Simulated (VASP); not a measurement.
# BiO (R3m) in VASP: further runs, part 3 of 3

VASP 6.6.1. Earlier steps stand in the parts before.

## (6) Relaxation of the atoms, PBE

The input, INCAR:

```
PREC = Accurate ; ENCUT = 520
EDIFF = 1E-7 ; ISMEAR = 0
SIGMA = 0.1 ; LREAL = F
LASPH = T ; NELM = 120
ALGO = Normal ; ISIF = 2
LWAVE = F ; LCHARG = F
GGA = PE ; IBRION = 2
NSW = 25 ; EDIFFG = -0.09
ISYM = 0 ; GGA_COMPAT = F
NELMIN = 4
```

The input, KPOINTS:

```
Automatic mesh
0
Gamma
  1 6 5
```

The input, POSCAR:

```
BiO
1.0
    1.9998985427      1.1546419620      3.1223286876
   -1.9998985427      1.1546419620      3.1223286876
    0.0000000000     -2.3092839240      3.1223286876
Bi O
1 1
Direct
    0.0072720000      0.0072720000      0.0072720000
    0.2677280000      0.2677280000      0.2677280000
```

Potentials or basis: VASP PAW PBE potentials, release 64 (Bi_d, O).

Run with:

```
cat potpaw_PBE.64/Bi_d/POTCAR potpaw_PBE.64/O/POTCAR > POTCAR
mpirun -np 1 vasp_std > vasp.out
```

OUTCAR:

```text
PREC = Accurate
   ENCUT = 520
   EDIFF = 1E-7
   ISMEAR = 0
   LREAL = F
   LASPH = T
   NELM = 120
   ISIF = 2
   GGA = PE
   IBRION = 2
   NSW = 25
   EDIFFG = -0.09
   ISYM = 0
   NELMIN = 4

 ion  position               nearest neighbor table
   1  0.007  0.007  0.007-   2 2.41   2 2.41   2 2.41   2 2.44
   2  0.268  0.268  0.268-   1 2.41   1 2.41   1 2.41   1 2.44

IMPORTANT INFORMATION: All symmetrisations will be switched off!
NOSYMM: (Re-)initialisation of all symmetry stuff for point group C_1.

----------------------------------------------------------------------------------------

                                     Primitive cell

  volume of cell :      43.2599

  direct lattice vectors                    reciprocal lattice vectors
     1.999898543  1.154641962  3.122328688     0.250012683  0.144344890  0.106757925
    -1.999898543  1.154641962  3.122328688    -0.250012683  0.144344890  0.106757925
     0.000000000 -2.309283924  3.122328688     0.000000000 -0.288689779  0.106757925

  length of vectors
     3.883520140  3.883520140  3.883520140     0.307797082  0.307797082  0.307797082

  position of ions in fractional coordinates (direct lattice)
     0.007272000  0.007272000  0.007272000
     0.267728000  0.267728000  0.267728000

  ion indices of the primitive-cell ions
   primitive index   ion index
                 1           1
                 2           2

----------------------------------------------------------------------------------------

 KPOINTS: Automatic mesh

Automatic generation of k-mesh.
 Grid dimensions read from file:
 generate k-points for:    1    6    5

 Generating k-lattice:

  Cartesian coordinates                     Fractional coordinates (reciprocal lattice)
     0.250012683  0.144344890  0.106757925     1.000000000  0.000000000  0.000000000
    -0.041668780  0.024057482  0.017792988     0.000000000  0.166666667 -0.000000000
     0.000000000 -0.057737956  0.021351585     0.000000000  0.000000000  0.200000000

  Length of vectors
[... 96 lines left out ...]
   IVDW    =     0    specifies the selected vdW correction
   LEPSILON=     F    determine dielectric tensor
   LRPA    =     F    only Hartree local field effects (RPA)
 conjugate gradient relaxation of ions
 non-spin polarized calculation
 Gauss-broadening in eV      SIGMA  =   0.10
  energy-cutoff  :      520.00
  volume of cell :       43.26
 maximum number of plane-waves:      1175
 NGX is ok and might be reduce to    30
   NGX = 15   NGY = 15   NGZ = 15

--------------------------------------- Ionic step        1  -------------------------------------------

 number of electron      21.0000002 magnetization

 Free energy of the ion-electron system (eV)
  ---------------------------------------------------
  ext. energy  EPLUGINS =         0.00000000
  ---------------------------------------------------
  free energy    TOTEN  =        -9.30689503 eV

  energy without entropy =       -9.29242848  energy(sigma->0) =       -9.29966176

------------------------ aborting loop because EDIFF is reached ----------------------------------------

  FORCE on cell =-STRESS in cart. coord.  units (eV):
  Direction    XX          YY          ZZ          XY          YZ          ZX
  --------------------------------------------------------------------------------------
  -------------------------------------------------------------------------------------
  Total       -0.1164335      0.6308244      0.8102370     -0.6208935      1.2692534      2.2619340
  in kB       -4.3122441     23.3632829     30.0080314    -22.9954829     47.0082125     83.7732469
  external PRESSURE =      16.3530234 kB  Pullay stress =       0.0000000 kB
[... 89 lines left out ...]
  FREE ENERGIE OF THE ION-ELECTRON SYSTEM (eV)
  ---------------------------------------------------
  free  energy   TOTEN  =        -9.5968673227 eV

  energy  without entropy=       -9.5871465642  energy(sigma->0) =       -9.59200694

[... ionic steps 4 to 13 ...]

--------------------------------------- Ionic step       14  -------------------------------------------

 number of electron      21.0000000 magnetization

------------------------ aborting loop because EDIFF is reached ----------------------------------------
[... 67 lines left out ...]
--------------------------------------- Ionic step       16  -------------------------------------------

 number of electron      20.9999999 magnetization

 Free energy of the ion-electron system (eV)
  ---------------------------------------------------
  ext. energy  EPLUGINS =         0.00000000
  ---------------------------------------------------
  free energy    TOTEN  =       -11.29637996 eV

  energy without entropy =      -11.28229392  energy(sigma->0) =      -11.28933694

 E-fermi :   6.8635     XC(G=0):  -9.5841

 val. band max:        6.8538719696   @ k =   0.0000  -0.3333   0.4000
 cond. band min:       6.9160201975   @ k =  -0.0000   0.3333   0.4000
 fundamental gap:      0.0621482279
 Fermi energy:         6.8634772418

 k-point     1 :       0.0000    0.0000    0.0000
  band No.  band energies     occupation
      1     -17.9258      2.00000
      2     -16.9578      2.00000
      3     -16.9272      2.00000
      4     -16.7324      2.00000
      5     -16.5352      2.00000
      6     -12.6179      2.00000
      7      -2.1970      2.00000
      8      -1.2133      2.00000
      9       1.9638      2.00000
     10       2.0359      2.00000
     11       9.0256      0.00000
     12      10.0955      0.00000
     13      11.3656      0.00000
     14      14.5021      0.00000
[... 282 lines left out ...]
  FREE ENERGIE OF THE ION-ELECTRON SYSTEM (eV)
  ---------------------------------------------------
  free  energy   TOTEN  =       -11.2963799618 eV

  energy  without entropy=      -11.2822939172  energy(sigma->0) =      -11.28933694

 reached required accuracy - stopping structural energy minimisation
```

OSZICAR:

```text
N       E                     dE             d eps       ncg     rms          rms(c)
DAV:   1     0.195815531291E+03    0.19582E+03   -0.11474E+04   448   0.170E+03
DAV:   2     0.522569934800E+01   -0.19059E+03   -0.18678E+03   496   0.439E+02
DAV:   3    -0.116264815918E+02   -0.16852E+02   -0.16692E+02   520   0.135E+02
[... 166 lines left out ...]
DAV:   2    -0.112963528939E+02   -0.13482E-02   -0.14259E-02   564   0.135E+00    0.316E-02
DAV:   3    -0.112963815966E+02   -0.28703E-04   -0.38849E-04   604   0.193E-01    0.207E-02
DAV:   4    -0.112963795883E+02    0.20083E-05   -0.21880E-05   640   0.603E-02    0.556E-03
DAV:   5    -0.112963800337E+02   -0.44536E-06   -0.34739E-06   490   0.167E-02    0.251E-03
DAV:   6    -0.112963799618E+02    0.71858E-07   -0.16874E-07   374   0.596E-03
  16 F= -.11296380E+02 E0= -.11289337E+02  d E =-.297036E-02
```

CONTCAR:

```text
BiO
   1.00000000000000
     1.9998985427000000    1.1546419619999999    3.1223286876000000
    -1.9998985427000000    1.1546419619999999    3.1223286876000000
     0.0000000000000000   -2.3092839239999998    3.1223286876000000
  Bi              O
     1     1
Direct
     0.8875327328181073    0.1376703918283700    0.1372880385318040
     0.3874672671818912    0.1373296081716286    0.1377119614681946

  0.00000000E+00  0.00000000E+00  0.00000000E+00
  0.00000000E+00  0.00000000E+00  0.00000000E+00
```

Wall time 1.7 min (1 thread of Intel Xeon Platinum 8375C at 2.90GHz (Ice Lake), shared host); peak memory 0.17 GiB.

Results:

```
Free energy                  : -11.2964 eV
Energy gained by relaxing    : 994.7 meV/atom
Ionic steps                  : 16
Pressure after relaxing      : 24.8 GPa
Largest force after relaxing : 0.016 eV/Å
Band gap on the k mesh       : zero (an odd number of electrons rules out a gap without spin polarisation)
```

Forces in eV/Å, atoms in the order of the input:
```
Bi   0.003 -0.015 -0.003
O   -0.003  0.015  0.003
```

The path:
```
step  energy change (eV)  largest force (eV/Å)  pressure (GPa)
   1              0.0000                0.9609            1.64
   2             -0.0858                0.8955            2.16
   3             -0.2900                0.6134            6.74
   4             -0.9568                2.7122           21.55
   5             -0.7647                2.8643           20.68
   6             -1.8801                2.9580           25.43
   7             -1.7697                2.9496           25.07
   8             -1.9113                2.7834           25.40
   9             -1.9380                2.1512           25.15
  10             -1.9427                1.8069           25.01
  11             -1.9585                1.4520           24.93
  12             -1.9848                0.4250           24.79
  13             -1.9865                0.2404           24.78
  14             -1.9870                0.2177           24.78
  15             -1.9883                0.1501           24.78
  16             -1.9895                0.0157           24.78
```

Final structure:
```
Bi O
1.0
     1.99990    1.15464    3.12233
    -1.99990    1.15464    3.12233
     0.00000   -2.30928    3.12233
Bi O
1 1
Direct
  0.88753 0.13767 0.13729
  0.38747 0.13733 0.13771
```

Caveat: the k points lie up to 1.63 Å⁻¹ apart, too coarse for converged energies and pressures of a metal; spin-orbit coupling is left out, which moves the levels of the heavy elements; an odd number of electrons without spin polarisation forces a metal; a magnetic or distorted state may lie lower.

## (7) Overview

```tsv
task	spin	fixed moment (μB)	cell	k mesh	cutoff (eV)	smearing	gap on the mesh (eV)	pressure (GPa)	largest force (eV/Å)
single point	off	-	as given	6 × 6 × 6	600	tetrahedron	none	0.2	0.01
single point	off	-	as given	6 × 6 × 6	600	methfessel-paxton 0.42 eV	none	0.4	0.02
single point	off	-	as given	5 × 3 × 7	600	gaussian 0.272114 eV	none	0.3	0.05
single point	collinear, ferromagnetic start	6.0	as given	6 × 6 × 6	600	gaussian 0.1 eV	-	51.1	0.40
relaxation of the atoms	off	-	atoms relaxed	1 × 6 × 5	520	gaussian 0.1 eV	none	24.8	0.02
```

Alike in all rows: level PBE; potentials or basis VASP PAW PBE potentials, release 64 (Bi_d, O).

Caveats: some runs use coarse meshes; spin-orbit coupling is left out, which moves the levels of the heavy elements; an odd number of electrons without spin polarisation forces a metal (at least some runs); a magnetic or distorted state may lie lower (at least some runs); tetrahedron occupations give inexact forces and stress in metals (at least some runs); so wide a smearing shifts energies and pressures (at least some runs); the moment is held away from its start (at least some runs); the cell stands under pressure (at least some runs).

Total energies depend on the potentials used, so only differences within one code and one set of settings carry meaning.
